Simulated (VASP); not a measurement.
# MgCdTeS (P3m1) in VASP: a series of runs

Runs on MgCdTeS. Level: PBE. Tasks: relaxation of cell and atoms.

Everything below comes from runs of VASP 6.6.1. Logs are shortened: lines on timing, memory, paths and dates and some standing lists are left out, and cuts for length are marked.

### 1 The cell of the first run

It takes space group P3m1 (No. 156, trigonal). Conventional cell: a = 4.724 Å, b = 4.724 Å, c = 5.501 Å, α = 90.00°, β = 90.00°, γ = 120.00°. Within 3.7 Å of Mg (site symmetry 3m) lie 3 S at 2.78 Å and 3 Te at 3.66 Å and 3 Cd at 3.70 Å. Within 2.6 Å of Cd (site symmetry 3m) lie 1 S at 1.94 Å. Te (site symmetry 3m) has 3 Cd at 2.79 Å and 3 Mg at 3.66 Å and 3 S at 3.71 Å within 3.8 Å. Within 2.6 Å of S (site symmetry 3m) lie 1 Cd at 1.94 Å.

The cell was built from a structure type or drawn by symmetry, and may not be a known phase.

### 2 Relaxation of cell and atoms, PBE

File INCAR:

```
SYSTEM = MgCdTeS
  ALGO = Normal
  EDIFF = 1E-7
  EDIFFG = -0.04
  ENCUT = 600
  GGA = PE
  GGA_COMPAT = .False.
  IBRION = 2
  ISIF = 3
  ISMEAR = 0
  LASPH = .True.
  LCHARG = .False.
  LREAL = .False.
  LWAVE = .False.
  NELM = 120
  NELMIN = 4
  NSW = 90
  PREC = Accurate
  SIGMA = 0.1
```

File KPOINTS:

```
k-points
0
Gamma
  6 6 4
  0 0 0
```

File POSCAR:

```
MgCdTeS
1.0
    4.7238822100      0.0000000000      0.0000000000
   -2.3619411100      4.0910020000      0.0000000000
    0.0000000000      0.0000000000      5.5006896000
Mg Cd Te S
1 1 1 1
Direct
    0.3333333300      0.6666666700      0.0046010000
    0.0000000000      0.0000000000      0.4580490000
    0.6666666700      0.3333333300      0.5612959900
    0.0000000000      0.0000000000      0.1052520000
```

Potentials or basis: VASP PAW PBE potentials, release 64 (Mg, Cd, Te, S).

Started as:

```console
cat potpaw_PBE.64/Mg/POTCAR potpaw_PBE.64/Cd/POTCAR potpaw_PBE.64/Te/POTCAR potpaw_PBE.64/S/POTCAR > POTCAR
mpirun -np 1 vasp_std > vasp.out
```

OUTCAR:

```text
SYSTEM = MgCdTeS
   EDIFF = 1E-7
   EDIFFG = -0.04
   ENCUT = 600
   GGA = PE
   IBRION = 2
   ISIF = 3
   ISMEAR = 0
   LASPH = .True.
   LREAL = .False.
   NELM = 120
   NELMIN = 4
   NSW = 90
   PREC = Accurate

 ion  position               nearest neighbor table
   1  0.333  0.667  0.005-   4 2.78   4 2.78   4 2.78   3 3.66   3 3.66   3 3.66   2 3.70   2 3.70
                             2 3.70
   2  0.000  0.000  0.458-   4 1.94   3 2.79   3 2.79   3 2.79   1 3.70   1 3.70   1 3.70
   3  0.667  0.333  0.561-   2 2.79   2 2.79   2 2.79   1 3.66   1 3.66   1 3.66
   4  0.000  0.000  0.105-   2 1.94   1 2.78   1 2.78   1 2.78

  LATTYP: Found a hexagonal cell.
 ALAT       =     4.7238822100
 C/A-ratio  =     1.1644425825

  Lattice vectors:

 A1 = (   4.7238822100,   0.0000000000,   0.0000000000)
 A2 = (  -2.3619411100,   4.0910020000,   0.0000000000)
 A3 = (   0.0000000000,   0.0000000000,   5.5006896000)

Analysis of symmetry for initial positions (statically):
=====================================================================
 Subroutine PRICEL returns:
 Original cell was already a primitive cell.

 Routine SETGRP: Setting up the symmetry group for a
 hexagonal supercell.

 Subroutine GETGRP returns: Found  6 space group operations
 (whereof  6 operations were pure point group operations)
 out of a pool of 24 trial point group operations.

The static configuration has the point symmetry C_3v.

Analysis of symmetry for dynamics (positions and initial velocities):
=====================================================================
 Subroutine PRICEL returns:
 Original cell was already a primitive cell.

 Routine SETGRP: Setting up the symmetry group for a
 hexagonal supercell.

 Subroutine GETGRP returns: Found  6 space group operations
 (whereof  6 operations were pure point group operations)
 out of a pool of 24 trial point group operations.

The dynamic configuration has the point symmetry C_3v.

 Subroutine INISYM returns: Found  6 space group operations
 (whereof  6 operations are pure point group operations),
 and found     1 'primitive' translations

----------------------------------------------------------------------------------------

                                     Primitive cell

  volume of cell :     106.3031

  direct lattice vectors                    reciprocal lattice vectors
     4.723882210  0.000000000  0.000000000     0.211690291  0.122219447  0.000000000
    -2.361941110  4.091002000  0.000000000     0.000000000  0.244438893  0.000000000
     0.000000000  0.000000000  5.500689600     0.000000000  0.000000000  0.181795388

  length of vectors
     4.723882210  4.723882214  5.500689600     0.244438893  0.244438893  0.181795388

  position of ions in fractional coordinates (direct lattice)
     0.333333330  0.666666670  0.004601000
     0.000000000  0.000000000  0.458049000
     0.666666670  0.333333330  0.561295990
     0.000000000  0.000000000  0.105252000

  ion indices of the primitive-cell ions
   primitive index   ion index
                 1           1
                 2           2
                 3           3
                 4           4

----------------------------------------------------------------------------------------

 KPOINTS: k-points

Automatic generation of k-mesh.
 Grid dimensions read from file:
 generate k-points for:    6    6    4

 Generating k-lattice:

  Cartesian coordinates                     Fractional coordinates (reciprocal lattice)
     0.035281715  0.020369908  0.000000000     0.166666667  0.000000000  0.000000000
     0.000000000  0.040739815  0.000000000     0.000000000  0.166666667  0.000000000
     0.000000000  0.000000000  0.045448847     0.000000000  0.000000000  0.250000000

  Length of vectors
     0.040739816  0.040739815  0.045448847

  Shift w.r.t. Gamma in fractional coordinates (k-lattice)
     0.000000000  0.000000000  0.000000000

 Subroutine IBZKPT returns following result:
 ===========================================

 Found     24 irreducible k-points:

 Following reciprocal coordinates:
            Coordinates               Weight
  0.000000  0.000000  0.000000      1.000000
  0.166667 -0.000000  0.000000      6.000000
  0.333333 -0.000000  0.000000      6.000000
  0.500000 -0.000000  0.000000      3.000000
  0.166667  0.166667  0.000000      6.000000
  0.333333  0.166667  0.000000     12.000000
[... 16 lines left out ...]
  0.333333  0.166667  0.500000     12.000000
  0.333333  0.333333  0.500000      2.000000
   k-points           NKPTS =     24   k-points in BZ     NKDIM =     24   number of bands    NBANDS=     17
   number of dos      NEDOS =    301   number of ions     NIONS =      4
   total plane-waves  NPLWV =  76800
   dimension x,y,z NGX =    40 NGY =   40 NGZ =   48
   dimension x,y,z NGXF=    80 NGYF=   80 NGZF=   96
   ions per type =               1   1   1   1
   NGX,Y,Z   is equivalent  to a cutoff of  14.08, 14.08, 14.51 a.u.
   NGXF,Y,Z  is equivalent  to a cutoff of  28.15, 28.15, 29.01 a.u.
 SYSTEM =  MgCdTeS
   PREC   = accura    normal or accurate (medium, high low for compatibility)
   ISTART =      0    job   : 0-new  1-cont  2-samecut
   ICHARG =      2    charge: 1-file 2-atom 10-const
   ISPIN  =      1    spin polarized calculation?
   LNONCOLLINEAR =      F non collinear calculations
   LSORBIT =      F    spin-orbit coupling
   LASPH  =      T    aspherical Exc in radial PAW
   ENCUT  =  600.0 eV  44.10 Ry    6.64 a.u.   9.43  9.43 10.99*2*pi/ulx,y,z
   NELM   =    120;   NELMIN=  4; NELMDL= -5     # of ELM steps
   EDIFF  = 0.1E-06   stopping-criterion for ELM
   LREAL  =      F    real-space projection
   EDIFFG = -.4E-01   stopping-criterion for IOM
   NSW    =     90    number of steps for IOM
   IBRION =      2    ionic relax: 0-MD 1-quasi-New 2-CG
   NFREE  =      1    steps in history (QN), initial steepest desc. (CG)
   ISIF   =      3    stress and relaxation
   ISYM   =      2    0-nonsym 1-usesym 2-fastsym
   POTIM  = 0.5000    time-step for ionic-motion
   TEBEG  =    0.0;   TEEND  =   0.0 temperature during run
   PSTRESS=    0.0 pullay stress
   NELECT =      26.0000    total number of electrons
   NUPDOWN=      -1.0000    fix difference up-down
   EMIN   =  10.00;   EMAX   =-10.00  energy-range for DOS
   EFERMI =   0.00;   METHOD = LEGACY
   ISMEAR =     0;   SIGMA  =   0.10  broadening in eV -4-tet -1-fermi 0-gaus
   EFERMI_NEDOS =   21; number of points for ismear=-14 and -15
   IALGO  =     38    algorithm
   IMIX   =      4    mixing-type and parameters
     AMIX     =   0.40;   BMIX     =  1.00
     AMIX_MAG =   1.60;   BMIX_MAG =  1.00
  volume/ion in A,a.u.               =      26.58       179.34
  Fermi-wavevector in a.u.,A,eV,Ry     =   1.023805  1.934711 14.261314  1.048177
  Thomas-Fermi vector in A             =   2.157558
   LORBIT       =      0    0 simple, 1 ext, 2 COOP (PROOUT), +10 PAW based schemes
   GGA     = PE    functional components
   LHFCALC =     F    Hartree Fock is set to
   AEXX    =    0.0000 exact exchange contribution
   IVDW    =     0    specifies the selected vdW correction
   LEPSILON=     F    determine dielectric tensor
   LRPA    =     F    only Hartree local field effects (RPA)
 conjugate gradient relaxation of ions
 non-spin polarized calculation
 Gauss-broadening in eV      SIGMA  =   0.10
  energy-cutoff  :      600.00
  volume of cell :      106.30
 maximum number of plane-waves:      3585
 NGX is ok and might be reduce to    40
   NGX = 19   NGY = 19   NGZ = 21

--------------------------------------- Ionic step        1  -------------------------------------------

 number of electron      25.9999998 magnetization

 Free energy of the ion-electron system (eV)
  ---------------------------------------------------
  ext. energy  EPLUGINS =         0.00000000
  ---------------------------------------------------
  free energy    TOTEN  =        -8.71400909 eV

  energy without entropy =       -8.71388608  energy(sigma->0) =       -8.71394759

------------------------ aborting loop because EDIFF is reached ----------------------------------------

  FORCE on cell =-STRESS in cart. coord.  units (eV):
  Direction    XX          YY          ZZ          XY          YZ          ZX
  --------------------------------------------------------------------------------------
  -------------------------------------------------------------------------------------
  Total       -0.8648549     -0.8648549     27.3896980      0.0000000     -0.0000000      0.0000000
  in kB      -13.0349068    -13.0349068    412.8116409      0.0000000     -0.0000000      0.0000000
  external PRESSURE =     128.9139425 kB  Pullay stress =       0.0000000 kB
[... 95 lines left out ...]
  FREE ENERGIE OF THE ION-ELECTRON SYSTEM (eV)
  ---------------------------------------------------
  free  energy   TOTEN  =       -11.4074247874 eV

  energy  without entropy=      -11.4074247660  energy(sigma->0) =      -11.40742478

[... ionic steps 4 to 26 ...]

--------------------------------------- Ionic step       27  -------------------------------------------

 number of electron      25.9999995 magnetization

------------------------ aborting loop because EDIFF is reached ----------------------------------------

  FORCE on cell =-STRESS in cart. coord.  units (eV):
  Direction    XX          YY          ZZ          XY          YZ          ZX
  --------------------------------------------------------------------------------------
  -------------------------------------------------------------------------------------
  Total        0.0100728      0.0100728      0.0253410     -0.0000000     -0.0000000      0.0000000
  in kB        0.1502680      0.1502680      0.3780426     -0.0000000     -0.0000000      0.0000000
  external PRESSURE =       0.2261929 kB  Pullay stress =       0.0000000 kB
[... 61 lines left out ...]
  energy  without entropy=      -12.5799627942  energy(sigma->0) =      -12.57996279

--------------------------------------- Ionic step       29  -------------------------------------------

 number of electron      25.9999995 magnetization

 Free energy of the ion-electron system (eV)
  ---------------------------------------------------
  ext. energy  EPLUGINS =         0.00000000
  ---------------------------------------------------
  free energy    TOTEN  =       -12.58019229 eV

  energy without entropy =      -12.58019229  energy(sigma->0) =      -12.58019229

 E-fermi :   3.6028     XC(G=0):  -8.8808

 val. band max:        3.1800670206   @ k =   0.0000   0.0000   0.0000
 cond. band min:       4.0178630257   @ k =   0.0000   0.0000   0.0000
 fundamental gap:      0.8377960051
 Fermi energy:         3.6028225351

 k-point     1 :       0.0000    0.0000    0.0000
  band No.  band energies     occupation
      1      -9.5715      2.00000
      2      -7.9004      2.00000
      3      -5.2690      2.00000
      4      -5.2690      2.00000
      5      -5.1560      2.00000
      6      -5.1025      2.00000
[... 9 lines left out ...]
     16       8.2456      0.00000
     17       8.3976      0.00000
[... 489 lines left out ...]
  FREE ENERGIE OF THE ION-ELECTRON SYSTEM (eV)
  ---------------------------------------------------
  free  energy   TOTEN  =       -12.5801922916 eV

  energy  without entropy=      -12.5801922916  energy(sigma->0) =      -12.58019229

 reached required accuracy - stopping structural energy minimisation
```

Wall time 32 min (1 thread of Intel Xeon 8259CL, shared host); peak memory 0.34 GiB.

What came out:

| Property | Result |
| --- | --- |
| Free energy | -12.5802 eV |
| Relaxed volume | 26.86 Å³/atom |
| Relaxed cell | a = 4.212 Å, b = 4.212 Å, c = 6.995 Å, α = 90.00°, β = 90.00°, γ = 120.00° |
| Space group after relaxing (to 0.1 Å) | P3m1 (No. 156) |
| Energy gained by relaxing | 966.5 meV/atom |
| Ionic steps | 29 |
| Pressure after relaxing | 0.0 GPa |
| Largest force after relaxing | 0.023 eV/Å |
| Band gap on the k mesh | 0.84 eV |

Forces in eV/Å, atoms in the order of the input:
```
Mg   0.000  0.000 -0.023
Cd   0.000  0.000  0.016
Te   0.000  0.000  0.006
S    0.000  0.000  0.001
```

Step by step:
```tsv
step	energy change (eV)	largest force (eV/Å)	pressure (GPa)	volume (Å³)
1	0.0000	13.3323	12.89	106.30
2	-2.6926	0.2576	-2.27	138.48
3	-2.6934	0.2522	-2.27	138.27
4	-2.6960	0.2367	-2.30	137.65
5	-2.8239	0.5469	-2.54	122.14
6	-2.8476	0.6368	-1.16	114.27
7	-2.8538	0.6252	-2.30	119.31
8	-2.8703	0.5969	-1.90	116.79
9	-2.9853	0.8213	0.42	112.00
10	-3.0012	0.9560	1.81	109.68
11	-3.1119	1.1155	1.69	110.68
12	-3.4417	1.1778	0.93	113.32
13	-3.4437	0.9791	-1.51	117.06
14	-3.6199	0.7206	-0.28	115.04
15	-3.6264	0.7620	-0.50	115.38
16	-3.7121	0.5634	-0.89	113.91
17	-3.7257	0.5472	-0.94	113.11
18	-3.7585	0.5814	1.39	107.49
19	-3.7615	0.5705	0.82	108.70
20	-3.8125	0.3772	0.53	108.94
21	-3.8348	0.4260	0.22	109.22
22	-3.8494	0.1979	-0.65	110.36
23	-3.8503	0.1294	-0.91	110.72
24	-3.8603	0.0657	-0.56	109.33
25	-3.8653	0.0940	-0.07	107.63
26	-3.8653	0.0972	-0.04	107.52
27	-3.8659	0.0483	0.02	107.40
28	-3.8660	0.0406	0.06	107.32
29	-3.8662	0.0228	0.00	107.46
```

Final structure:
```
CELL_PARAMETERS angstrom
4.21173 0.00000 0.00000
-2.10586 3.64746 0.00000
0.00000 0.00000 6.99486
ATOMIC_POSITIONS crystal
Mg 0.33333 0.66667 0.96216
Cd 0.00000 0.00000 0.43818
Te 0.66667 0.33333 0.64929
S 0.00000 0.00000 0.07957
```

Levels at points of the mesh, in eV from the valence-band top:
```csv
k point,band 9,band 10,band 11,band 12,band 13,band 14,band 15,band 16,band 17
"(0.00, 0.00, 0.00)",-2.09,-2.09,-0.96,0.00,0.00,0.84,3.02,5.07,5.22
"(0.50, 0.00, 0.00)",-3.74,-3.55,-2.67,-1.88,-0.83,1.50,3.14,3.64,4.87
"(0.00, 0.00, 0.50)",-3.24,-2.04,-2.04,-0.06,-0.06,2.53,2.95,4.40,4.88
"(0.50, 0.00, 0.50)",-4.36,-2.50,-2.35,-1.62,-1.15,1.00,2.70,3.65,4.84
```

Caveat: a cell axis changed by over 15 % at a fixed basis, so the end point is rough; spin-orbit coupling is left out, which moves the levels of the heavy elements. A k mesh can miss the band edges.

(Part 1 of 2 ends here.)
